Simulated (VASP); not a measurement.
# SiSbSe (Fmmm) in VASP: single point with PBE

Aim: the single point of SiSbSe with PBE.

All numbers are computed with VASP 6.6.1; they aren't measurements. Logs are shortened: lines on timing, memory, paths and dates and some standing lists are left out, and cuts for length are marked.

## 1. The cell of the first run

Symmetry: Fmmm, No. 69, orthorhombic system. The conventional cell has a = 4.975 Å, b = 9.601 Å, c = 10.964 Å, α = 90.00°, β = 90.00°, γ = 90.00°. Within 3.3 Å of Si (site symmetry 222) lie 2 Si at 2.49 Å and 4 Se at 2.90 Å and 4 Sb at 3.15 Å. Sb (site symmetry m2m) has 3 Sb at 2.91 to 3.12 Å and 4 Si at 3.15 Å and 6 Se at 3.34 to 3.75 Å within 3.8 Å. Within 3.8 Å of Se (site symmetry mm2) lie 4 Si at 2.90 Å and 3 Se at 3.25 to 3.39 Å and 6 Sb at 3.34 to 3.75 Å.

The cell was generated, and may not be a known phase.

## 2. Single point, PBE

Contents of INCAR:

```
SYSTEM = SiSbSe
PREC = Accurate
ENCUT = 500
EDIFF = 1E-6
ISMEAR = 0
SIGMA = 0.2
LREAL = .FALSE.
LASPH = .TRUE.
NELM = 120
ALGO = Normal
ISIF = 2
LWAVE = .FALSE.
LCHARG = .FALSE.
GGA = PE
NBANDS = 24
GGA_COMPAT = .FALSE.
```

Contents of KPOINTS:

```
regular mesh
0
G
  4 4 4
  0 0 0
```

Contents of POSCAR:

```
SiSbSe
1.0
    0.0000000000      5.4822071923      4.8002557172
    2.4875718147      0.0000000000      4.8002557172
    2.4875718147      5.4822071923      0.0000000000
Si Sb Se
2 2 2
Direct
    0.2500000000      0.2500000000      0.2500000000
    0.7500000000      0.7500000000      0.7500000000
    0.6515995051      0.6515995051      0.3484004949
    0.3484004949      0.3484004949      0.6515995051
    0.8454838579      0.1545161421      0.8454838579
    0.1545161421      0.8454838579      0.1545161421
```

Potentials or basis: VASP PAW PBE potentials, release 64 (Si, Sb, Se).

Run with:

```bash
$ cat potpaw_PBE.64/Si/POTCAR potpaw_PBE.64/Sb/POTCAR potpaw_PBE.64/Se/POTCAR > POTCAR
$ mpirun -np 1 vasp_std > vasp.out
```

OUTCAR:

```text
SYSTEM = SiSbSe
   PREC = Accurate
   ENCUT = 500
   EDIFF = 1E-6
   ISMEAR = 0
   LREAL = .FALSE.
   LASPH = .TRUE.
   NELM = 120
   ISIF = 2
   GGA = PE

 ion  position               nearest neighbor table
   1  0.250  0.250  0.250-   2 2.49   2 2.49   5 2.90   6 2.90   5 2.90   6 2.90   4 3.15   3 3.15
                             4 3.15   3 3.15
   2  0.750  0.750  0.750-   1 2.49   1 2.49   5 2.90   5 2.90   6 2.90   6 2.90   4 3.15   3 3.15
                             3 3.15   4 3.15
   3  0.652  0.652  0.348-   4 2.91   4 3.12   4 3.12   2 3.15   1 3.15   1 3.15   2 3.15
   4  0.348  0.348  0.652-   3 2.91   3 3.12   3 3.12   1 3.15   2 3.15   1 3.15   2 3.15
   5  0.845  0.155  0.845-   2 2.90   2 2.90   1 2.90   1 2.90
   6  0.155  0.845  0.155-   2 2.90   2 2.90   1 2.90   1 2.90

  LATTYP: Found a face centered orthorhombic cell.
 ALAT       =     4.9751436294
 B/A-ratio  =     1.9296953313
 C/A-ratio  =     2.2038387635

  Lattice vectors:

 A1 = (   0.0000000000,   5.4822071923,   4.8002557172)
 A2 = (  -2.4875718147,   5.4822071923,   0.0000000000)
 A3 = (  -2.4875718147,   0.0000000000,   4.8002557172)

Analysis of symmetry for initial positions (statically):
=====================================================================
 Subroutine PRICEL returns:
 Original cell was already a primitive cell.

 Routine SETGRP: Setting up the symmetry group for a
 face centered orthorhombic supercell.

 Subroutine GETGRP returns: Found  8 space group operations
 (whereof  8 operations were pure point group operations)
 out of a pool of  8 trial point group operations.

The static configuration has the point symmetry D_2h.

Analysis of symmetry for dynamics (positions and initial velocities):
=====================================================================
 Subroutine PRICEL returns:
 Original cell was already a primitive cell.

 Routine SETGRP: Setting up the symmetry group for a
 face centered orthorhombic supercell.

 Subroutine GETGRP returns: Found  8 space group operations
 (whereof  8 operations were pure point group operations)
 out of a pool of  8 trial point group operations.

The dynamic configuration has the point symmetry D_2h.

 Subroutine INISYM returns: Found  8 space group operations
 (whereof  8 operations are pure point group operations),
 and found     1 'primitive' translations

----------------------------------------------------------------------------------------

                                     Primitive cell

  volume of cell :     130.9259

  direct lattice vectors                    reciprocal lattice vectors
     0.000000000  5.482207192  4.800255717    -0.200999222  0.091204141  0.104161118
     2.487571815  0.000000000  4.800255717     0.200999222 -0.091204141  0.104161118
     2.487571815  5.482207192  0.000000000     0.200999222  0.091204141 -0.104161118

  length of vectors
     7.286772307  5.406520922  6.020183488     0.244066428  0.244066428  0.244066428

  position of ions in fractional coordinates (direct lattice)
     0.250000000  0.250000000  0.250000000
     0.750000000  0.750000000  0.750000000
     0.651599505  0.651599505  0.348400495
     0.348400495  0.348400495  0.651599505
     0.845483858  0.154516142  0.845483858
     0.154516142  0.845483858  0.154516142

  ion indices of the primitive-cell ions
   primitive index   ion index
                 1           1
                 2           2
                 3           3
                 4           4
                 5           5
                 6           6

----------------------------------------------------------------------------------------

 KPOINTS: regular mesh

Automatic generation of k-mesh.
 Grid dimensions read from file:
 generate k-points for:    4    4    4

 Generating k-lattice:

  Cartesian coordinates                     Fractional coordinates (reciprocal lattice)
    -0.050249806  0.022801035  0.026040279     0.250000000 -0.000000000  0.000000000
     0.050249806 -0.022801035  0.026040279    -0.000000000  0.250000000  0.000000000
     0.050249806  0.022801035 -0.026040279     0.000000000  0.000000000  0.250000000

  Length of vectors
     0.061016607  0.061016607  0.061016607

  Shift w.r.t. Gamma in fractional coordinates (k-lattice)
     0.000000000  0.000000000  0.000000000

 Subroutine IBZKPT returns following result:
 ===========================================

 Found     18 irreducible k-points:

 Following reciprocal coordinates:
            Coordinates               Weight
  0.000000  0.000000  0.000000      1.000000
  0.250000 -0.000000 -0.000000      8.000000
  0.500000 -0.000000 -0.000000      4.000000
  0.250000  0.250000  0.000000      2.000000
  0.500000  0.250000 -0.000000      8.000000
 -0.250000  0.250000  0.000000      4.000000
[... 10 lines left out ...]
 -0.250000  0.250000  0.500000      2.000000
  0.000000  0.500000  0.500000      1.000000
   k-points           NKPTS =     18   k-points in BZ     NKDIM =     18   number of bands    NBANDS=     24
   number of dos      NEDOS =    301   number of ions     NIONS =      6
   total plane-waves  NPLWV = 103680
   dimension x,y,z NGX =    54 NGY =   40 NGZ =   48
   dimension x,y,z NGXF=   108 NGYF=   80 NGZF=   96
   ions per type =               2   2   2
   NGX,Y,Z   is equivalent  to a cutoff of  12.32, 12.30, 13.26 a.u.
   NGXF,Y,Z  is equivalent  to a cutoff of  24.64, 24.60, 26.51 a.u.
 SYSTEM =  SiSbSe
   PREC   = accura    normal or accurate (medium, high low for compatibility)
   ISTART =      0    job   : 0-new  1-cont  2-samecut
   ICHARG =      2    charge: 1-file 2-atom 10-const
   ISPIN  =      1    spin polarized calculation?
   LNONCOLLINEAR =      F non collinear calculations
   LSORBIT =      F    spin-orbit coupling
   LASPH  =      T    aspherical Exc in radial PAW
   ENCUT  =  500.0 eV  36.75 Ry    6.06 a.u.  13.29  9.86 10.98*2*pi/ulx,y,z
   NELM   =    120;   NELMIN=  2; NELMDL= -5     # of ELM steps
   EDIFF  = 0.1E-05   stopping-criterion for ELM
   LREAL  =      F    real-space projection
   EDIFFG = 0.1E-04   stopping-criterion for IOM
   NSW    =      0    number of steps for IOM
   IBRION =     -1    ionic relax: 0-MD 1-quasi-New 2-CG
   NFREE  =      0    steps in history (QN), initial steepest desc. (CG)
   ISIF   =      2    stress and relaxation
   ISYM   =      2    0-nonsym 1-usesym 2-fastsym
   POTIM  = 0.5000    time-step for ionic-motion
   TEBEG  =    0.0;   TEEND  =   0.0 temperature during run
   PSTRESS=    0.0 pullay stress
   NELECT =      30.0000    total number of electrons
   NUPDOWN=      -1.0000    fix difference up-down
   EMIN   =  10.00;   EMAX   =-10.00  energy-range for DOS
   EFERMI =   0.00;   METHOD = LEGACY
   ISMEAR =     0;   SIGMA  =   0.20  broadening in eV -4-tet -1-fermi 0-gaus
   EFERMI_NEDOS =   21; number of points for ismear=-14 and -15
   IALGO  =     38    algorithm
   IMIX   =      4    mixing-type and parameters
     AMIX     =   0.40;   BMIX     =  1.00
     AMIX_MAG =   1.60;   BMIX_MAG =  1.00
  volume/ion in A,a.u.               =      21.82       147.26
  Fermi-wavevector in a.u.,A,eV,Ry     =   1.001782  1.893094 13.654374  1.003568
  Thomas-Fermi vector in A             =   2.134227
   LORBIT       =      0    0 simple, 1 ext, 2 COOP (PROOUT), +10 PAW based schemes
   GGA     = PE    functional components
   LHFCALC =     F    Hartree Fock is set to
   AEXX    =    0.0000 exact exchange contribution
   IVDW    =     0    specifies the selected vdW correction
   LEPSILON=     F    determine dielectric tensor
   LRPA    =     F    only Hartree local field effects (RPA)
 non-spin polarized calculation
 Gauss-broadening in eV      SIGMA  =   0.20
  energy-cutoff  :      500.00
  volume of cell :      130.93
 maximum number of plane-waves:      3350
 NGX is ok and might be reduce to    54

 number of electron      30.0000001 magnetization

 Free energy of the ion-electron system (eV)
  ---------------------------------------------------
  ext. energy  EPLUGINS =         0.00000000
  ---------------------------------------------------
  free energy    TOTEN  =       -23.95332236 eV

  energy without entropy =      -23.88259306  energy(sigma->0) =      -23.91795771

 E-fermi :   7.0679     XC(G=0): -10.2896

 val. band max:        7.0053362842   @ k =   0.0000   0.2500   0.2500
 cond. band min:       7.0697084816   @ k =   0.0000   0.2500   0.2500
 fundamental gap:      0.0643721973
 Fermi energy:         7.0678661019

 k-point     1 :       0.0000    0.0000    0.0000
  band No.  band energies     occupation
      1      -7.2341      2.00000
      2      -5.0274      2.00000
      3      -3.3419      2.00000
      4      -1.2484      2.00000
      5      -0.0124      2.00000
      6       2.0077      2.00000
[... 16 lines left out ...]
     23      12.1316      0.00000
     24      14.0518      0.00000

 k-point     2 :       0.2500   -0.0000   -0.0000
  band No.  band energies     occupation
      1      -6.8473      2.00000
      2      -5.2510      2.00000
      3      -3.4211      2.00000
      4      -1.4595      2.00000
      5      -0.6830      2.00000
      6       0.1410      2.00000
[... 16 lines left out ...]
     23      11.4550      0.00000
     24      13.3419      0.00000

 k-point     3 :       0.5000   -0.0000   -0.0000
  band No.  band energies     occupation
      1      -6.1122      2.00000
      2      -5.7326      2.00000
      3      -3.5499      2.00000
      4      -2.2258      2.00000
      5      -0.8466      2.00000
      6      -0.7802      2.00000
[... 16 lines left out ...]
     23      11.3243      0.00000
     24      11.4108      0.00000

 k-point     4 :       0.2500    0.2500    0.0000
  band No.  band energies     occupation
      1      -6.9707      2.00000
      2      -5.0119      2.00000
      3      -3.7585      2.00000
      4      -1.9053      2.00000
      5      -0.1848      2.00000
      6       1.5914      2.00000
[... 16 lines left out ...]
     23      11.3992      0.00000
     24      13.8114      0.00000

 k-point     5 :       0.5000    0.2500   -0.0000
  band No.  band energies     occupation
      1      -6.4586      2.00000
      2      -5.2768      2.00000
      3      -3.8716      2.00000
      4      -2.4410      2.00000
      5      -0.8045      2.00000
      6       0.2612      2.00000
[... 16 lines left out ...]
     23      11.8658      0.00000
     24      13.3454      0.00000

 k-point     6 :      -0.2500    0.2500    0.0000
  band No.  band energies     occupation
      1      -6.1581      2.00000
      2      -5.6690      2.00000
      3      -3.3787      2.00000
      4      -2.7278      2.00000
      5      -0.5941      2.00000
      6      -0.5038      2.00000
[... 16 lines left out ...]
     23      11.3371      0.00000
     24      11.8165      0.00000
[... 217 lines left out ...]
 k-point    15 :       0.5000   -0.2500    0.2500
  band No.  band energies     occupation
      1      -5.9720      2.00000
      2      -5.8319      2.00000
      3      -3.4327      2.00000
      4      -3.0165      2.00000
      5      -0.7427      2.00000
      6       0.3516      2.00000
[... 16 lines left out ...]
     23      12.3876      0.00000
     24      12.5363      0.00000

 k-point    16 :       0.5000    0.0000    0.5000
  band No.  band energies     occupation
      1      -6.6298      2.00000
      2      -6.0105      2.00000
      3      -3.2758      2.00000
      4      -1.4267      2.00000
      5       0.0713      2.00000
      6       1.9358      2.00000
[... 16 lines left out ...]
     23      12.1056      0.00000
     24      12.3393      0.00000

 k-point    17 :      -0.2500    0.2500    0.5000
  band No.  band energies     occupation
      1      -6.4208      2.00000
      2      -5.8204      2.00000
      3      -3.3338      2.00000
      4      -2.4663      2.00000
      5      -1.1464      2.00000
      6       1.1404      2.00000
[... 16 lines left out ...]
     23      10.5680      0.00000
     24      12.8984      0.00000

 k-point    18 :       0.0000    0.5000    0.5000
  band No.  band energies     occupation
      1      -6.1489      2.00000
      2      -5.5905      2.00000
      3      -3.3149      2.00000
      4      -3.2731      2.00000
      5      -2.1277      2.00000
      6       0.7453      2.00000
[... 16 lines left out ...]
     23      11.0918      0.00000
     24      11.7922      0.00000

------------------------ aborting loop because EDIFF is reached ----------------------------------------

  FORCE on cell =-STRESS in cart. coord.  units (eV):
  Direction    XX          YY          ZZ          XY          YZ          ZX
  --------------------------------------------------------------------------------------
  -------------------------------------------------------------------------------------
  Total       -0.2047443      0.3493966     -0.1374779      0.0000000      0.0000000      0.0000000
  in kB       -2.5055151      4.2756660     -1.6823568      0.0000000      0.0000000      0.0000000
  external PRESSURE =       0.0292647 kB  Pullay stress =       0.0000000 kB

 VOLUME and BASIS-vectors are now :
 -----------------------------------------------------------------------------
  energy-cutoff  :      500.00
  volume of cell :      130.93
      direct lattice vectors                 reciprocal lattice vectors
     0.000000000  5.482207192  4.800255717    -0.200999222  0.091204141  0.104161118
     2.487571815  0.000000000  4.800255717     0.200999222 -0.091204141  0.104161118
     2.487571815  5.482207192  0.000000000     0.200999222  0.091204141 -0.104161118

 POSITION                                       TOTAL-FORCE (eV/Angst)
 -----------------------------------------------------------------------------------
      1.24379      2.74110      2.40013        -0.000000     -0.000000      0.000000
      3.73136      8.22331      7.20038         0.000000     -0.000000      0.000000
      2.48757      5.48221      6.25569         0.000000     -0.000000      0.014362
      2.48757      5.48221      3.34482         0.000000     -0.000000     -0.014362
      2.48757      9.27024      4.80026         0.000000     -0.011036      0.000000
      2.48757      1.69418      4.80026         0.000000      0.011036      0.000000
 -----------------------------------------------------------------------------------
    total drift:                               -0.000000     -0.000000      0.000000

  FREE ENERGIE OF THE ION-ELECTRON SYSTEM (eV)
  ---------------------------------------------------
  free  energy   TOTEN  =       -23.9533223609 eV

  energy  without entropy=      -23.8825930599  energy(sigma->0) =      -23.91795771
```

It took 2.4 min on 1 thread of Intel Xeon 8481C, shared host; peak memory 0.32 GiB.

What came out:

| Quantity | Value |
| --- | --- |
| Free energy | -23.9533 eV |
| Pressure | 0.0 GPa |
| Largest force | 0.014 eV/Å |
| Band gap on the k mesh | zero (bands 15 and 16 overlap by 1.36 eV) |

Forces on the atoms (eV/Å):
```
Si   0.000  0.000  0.000
Si   0.000  0.000  0.000
Sb   0.000  0.000  0.014
Sb   0.000  0.000 -0.014
Se   0.000 -0.011  0.000
Se   0.000  0.011  0.000
```

Levels at points of the mesh, in eV from the Fermi level:
| k point | band 11 | band 12 | band 13 | band 14 | band 15 | band 16 | band 17 | band 18 | band 19 | band 20 |
| --- | --- | --- | --- | --- | --- | --- | --- | --- | --- | --- |
| (0.00, 0.00, 0.00) | -3.45 | -3.09 | -2.83 | -2.50 | -1.54 | -0.56 | 0.75 | 3.29 | 3.29 | 3.53 |
| (0.50, 0.00, 0.00) | -2.48 | -2.11 | -0.69 | -0.29 | 0.08 | 0.42 | 2.03 | 2.27 | 2.56 | 2.69 |
| (0.50, 0.50, 0.00) | -0.76 | -0.71 | -0.67 | -0.48 | -0.38 | 0.53 | 1.28 | 1.52 | 1.55 | 2.04 |
| (0.50, 0.00, 0.50) | -2.16 | -1.54 | -1.08 | -0.79 | -0.52 | -0.19 | 0.03 | 0.14 | 1.04 | 1.28 |
| (0.00, 0.50, 0.50) | -1.66 | -1.65 | -1.00 | -0.94 | -0.47 | 0.27 | 0.63 | 0.93 | 1.28 | 2.18 |

Caveat: the k points lie up to 0.38 Å⁻¹ apart, too coarse for converged energies and pressures of a metal; spin-orbit coupling is left out, which moves the levels of the heavy elements.

The gap in the log of VASP goes by the Fermi energy; the results here count the filled bands.